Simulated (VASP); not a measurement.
# CmGe2: single point with PBEsol

The system is CmGe2.

```xyz
3
Lattice="4.3420 0.0000 0.0000 -2.1710 3.7603 0.0000 0.0000 0.0000 3.8708" Properties=species:S:1:pos:R:3 pbc="T T T"
Cm    0.0000    0.0000    0.0000
Ge    0.0000    2.5069    1.9354
Ge    2.1710    1.2534    1.9354
```

```
Program                : VASP 6.6.1
Task                   : single point
Functional             : PBEsol
Potentials or basis    : VASP PAW PBE potentials, release 64 (Cm, Ge_d)
Cutoff                 : 520 eV
k mesh                 : 8 × 8 × 8
Occupations            : gaussian, width 0.05 eV
Spin                   : collinear spin
Starting moments       : [7.29, 0.0, 0.0] μB
Dipole correction      : no
Further INCAR settings : ALGO = Normal; EDIFF = 1e-06; NBANDS = 34
```

The pressure is -0.2 GPa, the net moment is 6.84 μB per cell and the site moments are Cm +6.63; Ge -0.03 μB. The valence electrons inside the program's atomic spheres are Cm 16.16; Ge 12.41.

Stress tensor (GPa, compression positive):
```
-0.05  0.00  0.00
 0.00 -0.05  0.00
 0.00  0.00 -0.42
```

Levels at points of the mesh, in eV from the Fermi level:
Spin up:
```
           k point  band 22  band 23  band 24  band 25  band 26  band 27  band 28  band 29  band 30  band 31
(0.00, 0.00, 0.00)    -2.68    -2.68    -2.58    -1.91    -1.07    -0.36     2.27     2.27     2.77     3.00
(0.50, 0.00, 0.00)    -2.62    -2.62    -2.56    -2.05    -1.55     2.03     2.41     2.43     2.47     3.43
(0.00, 0.00, 0.50)    -2.57    -2.57    -2.50    -1.11    -1.11    -1.02    -1.02     0.77     0.77     2.55
(0.50, 0.00, 0.50)    -2.70    -2.61    -2.61    -2.57    -2.23     0.22     2.86     3.62     4.53     5.05
```
Spin down:
```
           k point  band 18  band 19  band 20  band 21  band 22  band 23
(0.00, 0.00, 0.00)    -3.16    -1.20    -0.38     0.33     0.33     0.93
(0.50, 0.00, 0.00)    -2.56    -1.24     0.25     0.67     0.86     1.04
(0.00, 0.00, 0.50)    -2.37    -2.37    -0.60    -0.60     0.06     0.81
(0.50, 0.00, 0.50)    -2.99    -2.30    -0.12     0.85     0.91     0.92
```

Run time: 29 min on 1 thread of AMD EPYC 7R43 64-Core Processor (Zen 3), on a shared host, peak memory 0.32 GiB.

Caveat: the magnetic or orbital state may not be the lowest; the PAW data sets were made with another functional, which shifts forces and pressure a little; spin-orbit coupling is left out, which moves the levels of the heavy elements.
